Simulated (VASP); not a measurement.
# KSi32 (a cell with a defect) in VASP: single point with r2SCAN

Aim: the single point of KSi32 (a cell with a defect) with r2SCAN.

Everything below comes from runs of VASP 6.6.1. Logs are shortened: lines on timing, memory, paths and dates and some standing lists are left out, and cuts for length are marked.

## Step 1: The cell of the first run

The cell holds a defect, 33 atoms: a = 9.474 Å, b = 9.474 Å, c = 9.474 Å, α = 109.47°, β = 109.47°, γ = 109.47°.

## Step 2: Single point, r2SCAN

POSCAR

```
KSi32
1.0
   -5.4697269700      5.4697269700      5.4697269700
    5.4697269700     -5.4697269700      5.4697269700
    5.4697269700      5.4697269700     -5.4697269700
Si K
32 1
Direct
   -0.0011714700     -0.0005461000      0.2471620600
   -0.0020837200      0.2444815200     -0.0015503800
   -0.0018600100      0.4979624200      0.7449360900
   -0.0009296600      0.7467759400      0.4998968200
    0.2453813200     -0.0002129100     -0.0195638900
    0.2517597300      0.2522848900      0.7527313300
    0.2452959200      0.4800125800      0.4998727900
    0.2289991300      0.7172716100      0.2177950800
    0.5112506300     -0.0006239700      0.7820280100
    0.5110645900      0.2818929000      0.4998810800
    0.4997647800      0.5010368300      0.2464843100
    0.4992447000      0.7459305200      0.0013063900
    0.7473424900     -0.0003653400      0.4998617200
    0.7532642800      0.2531089200      0.2549311400
    0.7649009100      0.5193846100      0.0194724400
    0.7534583600      0.7545631600      0.7534940600
    0.0016767800     -0.0004907900      0.4999844100
   -0.0040321700      0.2445299000      0.2464693000
   -0.0158778900      0.4799620100     -0.0196085800
   -0.0037979800      0.7460165600      0.7449710000
    0.2375736200     -0.0006292900      0.2175706100
    0.2492798300      0.2532927600     -0.0014360300
    0.2492881300      0.4979235600      0.7532594700
    0.2380231400      0.7173815500      0.4998426400
    0.5037190000     -0.0003867600      0.0194915200
    0.5201150100      0.2818545100      0.7823467800
    0.5038652800      0.5192853900      0.5000401800
    0.4973482500      0.7467632100      0.2472209300
    0.7501036400     -0.0005788900      0.7525496500
    0.7498581000      0.2523449300      0.4998741600
    0.7510002700      0.5010307400      0.2548460500
    0.7505614900      0.7546797300      0.0012849600
    0.3746495300     -0.0000890100      0.5000152200
```

INCAR.step1

```
PREC = Accurate ; ENCUT = 440
ISMEAR = -1 ; SIGMA = 0.01
LREAL = Auto ; LASPH = T
NELM = 120 ; NBANDS = 90
NELECT = 136.0 ; GGA = PE
ALGO = Normal ; EDIFF = 1E-5
LWAVE = T ; LCHARG = F
GGA_COMPAT = F
```

INCAR.step2

```
PREC = Accurate ; ENCUT = 440
EDIFF = 1E-6 ; ISMEAR = -1
SIGMA = 0.01 ; LREAL = Auto
LASPH = T ; NELM = 120
ALGO = Normal ; ISIF = 2
LWAVE = F ; LCHARG = T
METAGGA = R2SCAN ; LMIXTAU = T
LELF = T ; LVHAR = T
NBANDS = 90 ; NELECT = 136.0
ISTART = 1 ; GGA_COMPAT = F
```

KPOINTS

```
Automatic mesh
0
Gamma
  1 1 1
  0.25 0.25 0.25
```

Potentials or basis: VASP PAW PBE potentials, release 64 (Si, K_sv).

Launch:

```console
> cat potpaw_PBE.64/Si/POTCAR potpaw_PBE.64/K_sv/POTCAR > POTCAR
> cp INCAR.step1 INCAR
> mpirun -np 1 vasp_std > vasp.out
> cp INCAR.step2 INCAR
> mpirun -np 1 vasp_std > vasp.out
```

OUTCAR:

```text
PREC = Accurate
   ENCUT = 440
   EDIFF = 1E-6
   ISMEAR = -1
   LREAL = Auto
   LASPH = T
   NELM = 120
   ISIF = 2
   METAGGA = R2SCAN
   NELECT = 136.0
   ISTART = 1

 ion  position               nearest neighbor table
   1  0.999  0.999  0.247-  18 2.33  32 2.33  21 2.37  17 2.39
   2  0.998  0.244  0.998-  29 2.33  19 2.34  22 2.35  18 2.36
   3  0.998  0.498  0.745-  30 2.33  19 2.34  23 2.35  20 2.36
   4  0.999  0.747  0.500-  20 2.33  31 2.33  24 2.37  17 2.39
   5  0.245  1.000  0.980-  21 2.27  20 2.34  22 2.34  25 2.35
   6  0.252  0.252  0.753-  23 2.33  22 2.33  26 2.37  17 2.39
   7  0.245  0.480  0.500-  24 2.27  18 2.34  23 2.34  27 2.35
   8  0.229  0.717  0.218-  19 2.27  28 2.37  33 2.55  24 2.64  21 2.65
   9  0.511  0.999  0.782-  25 2.27  29 2.37  33 2.55  24 2.65  26 2.65
  10  0.511  0.282  0.500-  27 2.27  30 2.37  33 2.55  21 2.65  26 2.65
  11  0.500  0.501  0.246-  28 2.33  27 2.34  31 2.35  22 2.36
  12  0.499  0.746  0.001-  28 2.33  25 2.34  32 2.35  23 2.36
  13  0.747  1.000  0.500-  28 2.39  29 2.39  30 2.39  17 2.41
  14  0.753  0.253  0.255-  30 2.33  25 2.34  18 2.35  31 2.36
  15  0.765  0.519  0.019-  26 2.27  31 2.34  32 2.34  19 2.35
  16  0.753  0.755  0.753-  29 2.33  27 2.34  20 2.35  32 2.36
  17  0.002  1.000  0.500-   4 2.39   1 2.39   6 2.39  13 2.41
  18  0.996  0.245  0.246-   1 2.33   7 2.34  14 2.35   2 2.36
  19  0.984  0.480  0.980-   8 2.27   2 2.34   3 2.34  15 2.35
  20  0.996  0.746  0.745-   4 2.33   5 2.34  16 2.35   3 2.36
  21  0.238  0.999  0.218-   5 2.27   1 2.37  33 2.55   8 2.65  10 2.65
  22  0.249  0.253  0.999-   6 2.33   5 2.34   2 2.35  11 2.36
  23  0.249  0.498  0.753-   6 2.33   7 2.34   3 2.35  12 2.36
  24  0.238  0.717  0.500-   7 2.27   4 2.37  33 2.55   8 2.64   9 2.65
  25  0.504  1.000  0.019-   9 2.27  12 2.34  14 2.34   5 2.35
  26  0.520  0.282  0.782-  15 2.27   6 2.37  33 2.55   9 2.65  10 2.65
  27  0.504  0.519  0.500-  10 2.27  11 2.34  16 2.34   7 2.35
  28  0.497  0.747  0.247-  12 2.33  11 2.33   8 2.37  13 2.39
  29  0.750  0.999  0.753-   2 2.33  16 2.33   9 2.37  13 2.39
  30  0.750  0.252  0.500-   3 2.33  14 2.33  10 2.37  13 2.39
  31  0.751  0.501  0.255-   4 2.33  15 2.34  11 2.35  14 2.36
  32  0.751  0.755  0.001-   1 2.33  15 2.34  12 2.35  16 2.36
  33  0.375  1.000  0.500-  10 2.55  26 2.55  21 2.55   9 2.55  24 2.55   8 2.55

  LATTYP: Found a body centered cubic cell.
 ALAT       =    10.9394539400

  Lattice vectors:

 A1 = (  -5.4697269700,   5.4697269700,   5.4697269700)
 A2 = (   5.4697269700,  -5.4697269700,   5.4697269700)
 A3 = (   5.4697269700,   5.4697269700,  -5.4697269700)

Analysis of symmetry for initial positions (statically):
=====================================================================
 Subroutine PRICEL returns:
 Original cell was already a primitive cell.

 Routine SETGRP: Setting up the symmetry group for a
 body centered cubic supercell.

 Subroutine GETGRP returns: Found  1 space group operations
 (whereof  1 operations were pure point group operations)
 out of a pool of 48 trial point group operations.

The static configuration has the point symmetry C_1 .

Analysis of symmetry for dynamics (positions and initial velocities):
=====================================================================
 Subroutine PRICEL returns:
 Original cell was already a primitive cell.

 Routine SETGRP: Setting up the symmetry group for a
 body centered cubic supercell.

 Subroutine GETGRP returns: Found  1 space group operations
 (whereof  1 operations were pure point group operations)
 out of a pool of 48 trial point group operations.

The dynamic configuration has the point symmetry C_1 .

 Subroutine INISYM returns: Found  1 space group operations
 (whereof  1 operations are pure point group operations),
 and found     1 'primitive' translations

----------------------------------------------------------------------------------------

                                     Primitive cell

  volume of cell :     654.5713

  direct lattice vectors                    reciprocal lattice vectors
    -5.469726970  5.469726970  5.469726970     0.000000000  0.091412241  0.091412241
     5.469726970 -5.469726970  5.469726970     0.091412241  0.000000000  0.091412241
     5.469726970  5.469726970 -5.469726970     0.091412241  0.091412241  0.000000000

  length of vectors
     9.473845016  9.473845016  9.473845016     0.129276431  0.129276431  0.129276431

  position of ions in fractional coordinates (direct lattice)
     0.998828530  0.999453900  0.247162060
     0.997916280  0.244481520  0.998449620
     0.998139990  0.497962420  0.744936090
     0.999070340  0.746775940  0.499896820
     0.245381320  0.999787090  0.980436110
     0.251759730  0.252284890  0.752731330
[... 25 lines left out ...]
     0.750561490  0.754679730  0.001284960
     0.374649530  0.999910990  0.500015220

  ion indices of the primitive-cell ions
   primitive index   ion index
                 1           1
                 2           2
                 3           3
                 4           4
                 5           5
                 6           6
[... 25 lines left out ...]
                32          32
                33          33

----------------------------------------------------------------------------------------

 KPOINTS: Automatic mesh

Automatic generation of k-mesh.
 Grid dimensions read from file:
 generate k-points for:    1    1    1

 Generating k-lattice:

  Cartesian coordinates                     Fractional coordinates (reciprocal lattice)
     0.000000000  0.091412241  0.091412241     1.000000000  0.000000000  0.000000000
     0.091412241  0.000000000  0.091412241     0.000000000  1.000000000  0.000000000
     0.091412241  0.091412241  0.000000000     0.000000000  0.000000000  1.000000000

  Length of vectors
     0.129276431  0.129276431  0.129276431

  Shift w.r.t. Gamma in fractional coordinates (k-lattice)
     0.250000000  0.250000000  0.250000000

 Subroutine IBZKPT returns following result:
 ===========================================

 Found      1 irreducible k-points:

 Following reciprocal coordinates:
            Coordinates               Weight
  0.250000  0.250000  0.250000      2.000000
   k-points           NKPTS =      1   k-points in BZ     NKDIM =      1   number of bands    NBANDS=     90
   number of dos      NEDOS =    301   number of ions     NIONS =     33
   total plane-waves  NPLWV = 343000
   dimension x,y,z NGX =    70 NGY =   70 NGZ =   70
   dimension x,y,z NGXF=   140 NGYF=  140 NGZF=  140
   ions per type =              32   1
   NGX,Y,Z   is equivalent  to a cutoff of  12.28, 12.28, 12.28 a.u.
   NGXF,Y,Z  is equivalent  to a cutoff of  24.57, 24.57, 24.57 a.u.
 SYSTEM =  unknown system
   PREC   = accura    normal or accurate (medium, high low for compatibility)
   ISTART =      1    job   : 0-new  1-cont  2-samecut
   ICHARG =      0    charge: 1-file 2-atom 10-const
   ISPIN  =      1    spin polarized calculation?
   LNONCOLLINEAR =      F non collinear calculations
   LSORBIT =      F    spin-orbit coupling
   LASPH  =      T    aspherical Exc in radial PAW
   ENCUT  =  440.0 eV  32.34 Ry    5.69 a.u.  16.20 16.20 16.20*2*pi/ulx,y,z
   NELM   =    120;   NELMIN=  2; NELMDL=  0     # of ELM steps
   EDIFF  = 0.1E-05   stopping-criterion for ELM
   LREAL  =      T    real-space projection
   EDIFFG = 0.1E-04   stopping-criterion for IOM
   NSW    =      0    number of steps for IOM
   IBRION =     -1    ionic relax: 0-MD 1-quasi-New 2-CG
   NFREE  =      0    steps in history (QN), initial steepest desc. (CG)
   ISIF   =      2    stress and relaxation
   ISYM   =      2    0-nonsym 1-usesym 2-fastsym
   POTIM  = 0.5000    time-step for ionic-motion
   TEBEG  =    0.0;   TEEND  =   0.0 temperature during run
   PSTRESS=    0.0 pullay stress
   NELECT =     136.0000    total number of electrons
   NUPDOWN=      -1.0000    fix difference up-down
   EMIN   =  10.00;   EMAX   =-10.00  energy-range for DOS
   EFERMI =   0.00;   METHOD = LEGACY
   ISMEAR =    -1;   SIGMA  =   0.01  broadening in eV -4-tet -1-fermi 0-gaus
   EFERMI_NEDOS =   21; number of points for ismear=-14 and -15
   IALGO  =     38    algorithm
   IMIX   =      4    mixing-type and parameters
     AMIX     =   0.40;   BMIX     =  1.00
     AMIX_MAG =   1.60;   BMIX_MAG =  1.00
  volume/ion in A,a.u.               =      19.84       133.86
  Fermi-wavevector in a.u.,A,eV,Ry     =   0.969621  1.832319 12.791728  0.940165
  Thomas-Fermi vector in A             =   2.099689
   LORBIT       =      0    0 simple, 1 ext, 2 COOP (PROOUT), +10 PAW based schemes
   METAGGA = R2SCAN    functional components
   LHFCALC =     F    Hartree Fock is set to
   AEXX    =    0.0000 exact exchange contribution
   IVDW    =     0    specifies the selected vdW correction
   LEPSILON=     F    determine dielectric tensor
   LRPA    =     F    only Hartree local field effects (RPA)
 non-spin polarized calculation
  energy-cutoff  :      440.00
  volume of cell :      654.57
 maximum number of plane-waves:     13700
 NGX is ok and might be reduce to    64

 number of electron     135.9999999 magnetization

 Free energy of the ion-electron system (eV)
  ---------------------------------------------------
  ext. energy  EPLUGINS =         0.00000000
  ---------------------------------------------------
  free energy    TOTEN  =      -284.75755077 eV

  energy without entropy =     -284.75755077  energy(sigma->0) =     -284.75755077

 E-fermi :   5.4870     XC(G=0):  -9.8744

 val. band max:        5.1499764952   @ k =   0.2500   0.2500   0.2500
 cond. band min:       6.9616298145   @ k =   0.2500   0.2500   0.2500
 fundamental gap:      1.8116533193
 Fermi energy:         5.4869786852

 k-point     1 :       0.2500    0.2500    0.2500
  band No.  band energies     occupation
      1     -25.8584      2.00000
      2      -9.4827      2.00000
      3      -9.4813      2.00000
      4      -8.6820      2.00000
      5      -5.8930      2.00000
      6      -5.8793      2.00000
[... 72 lines left out ...]
     79       7.5175      0.00000
     80       7.6794      0.00000
 [bands above 80 left out]

------------------------ aborting loop because EDIFF is reached ----------------------------------------

  FORCE on cell =-STRESS in cart. coord.  units (eV):
  Direction    XX          YY          ZZ          XY          YZ          ZX
  --------------------------------------------------------------------------------------
  -------------------------------------------------------------------------------------
  Total        2.8373701      2.8438233      2.8494833      7.2458589     -7.2779875      7.2879824
  in kB        6.9449583      6.9607536      6.9746073     17.7355032    -17.8141438     17.8386081
  external PRESSURE =       6.9601064 kB  Pullay stress =       0.0000000 kB

 VOLUME and BASIS-vectors are now :
 -----------------------------------------------------------------------------
  energy-cutoff  :      440.00
  volume of cell :      654.57
      direct lattice vectors                 reciprocal lattice vectors
    -5.469726970  5.469726970  5.469726970     0.000000000  0.091412241  0.091412241
     5.469726970 -5.469726970  5.469726970     0.091412241  0.000000000  0.091412241
     5.469726970  5.469726970 -5.469726970     0.091412241  0.091412241  0.000000000

 POSITION                                       TOTAL-FORCE (eV/Angst)
 -----------------------------------------------------------------------------------
      1.35533      1.34849      9.57815        -0.011973     -0.034515      0.011081
      1.34016      9.58233      1.33433        -0.011492     -0.018381      0.008390
      1.33876      6.81043      4.10867        -0.009430     -0.002138     -0.021721
      1.35432      4.11428      6.81500        -0.014856      0.014841     -0.033431
      9.48911      1.23632      1.44801         0.044989      0.043484     -0.052417
      4.12011      4.11436     -1.36025         0.037229      0.009869      0.008875
[... 25 lines left out ...]
      0.02955     -0.01550      8.22623         0.000301      0.031406      0.000567
      6.15496     -0.68506      4.78352        -0.020089      0.006712     -0.029186
 -----------------------------------------------------------------------------------
    total drift:                                0.000012     -0.002241      0.004078

  FREE ENERGIE OF THE ION-ELECTRON SYSTEM (eV)
  ---------------------------------------------------
  free  energy   TOTEN  =      -284.7575507732 eV

  energy  without entropy=     -284.7575507732  energy(sigma->0) =     -284.75755077
```

Run time: 12 min. Hardware: 1 thread of Intel Xeon 8481C, shared host; peak memory 0.77 GiB.

Results:

| Item | Value |
| --- | --- |
| Free energy | -284.7576 eV |
| Largest force | 0.094 eV/Å |

Forces in eV/Å, atoms in the order of the input:
```
Si  -0.012 -0.035  0.011
Si  -0.011 -0.018  0.008
Si  -0.009 -0.002 -0.022
Si  -0.015  0.015 -0.033
Si   0.045  0.043 -0.052
Si   0.037  0.010  0.009
Si   0.043 -0.040  0.050
Si  -0.084  0.002  0.007
Si   0.007  0.090 -0.001
Si   0.000  0.003  0.090
Si   0.022 -0.003  0.009
Si   0.018  0.012  0.011
Si   0.009 -0.006 -0.010
Si   0.001  0.006 -0.027
Si  -0.043 -0.042 -0.051
Si   0.005 -0.027  0.005
Si  -0.012  0.009  0.014
Si   0.004  0.016 -0.011
Si   0.048  0.045  0.051
Si   0.010 -0.011  0.017
Si  -0.003 -0.094  0.008
Si  -0.030 -0.001 -0.001
Si  -0.016  0.001 -0.011
Si   0.013 -0.012 -0.090
Si  -0.050 -0.044  0.051
Si   0.090  0.000  0.004
Si  -0.046  0.041 -0.040
Si  -0.031 -0.016 -0.014
Si   0.015  0.031 -0.013
Si   0.007 -0.008  0.040
Si   0.011 -0.004  0.018
Si   0.000  0.031  0.001
K   -0.020  0.007 -0.029
```

Caveat: the k points lie up to 0.81 Å⁻¹ apart, too coarse for converged energies, forces and pressures; the cell carries a net charge on a neutralising background, which shifts energy and pressure; the cell is charged against a uniform background, so pressure and absolute levels hang on convention; the PAW data sets were made with another functional, which shifts forces and pressure a little.
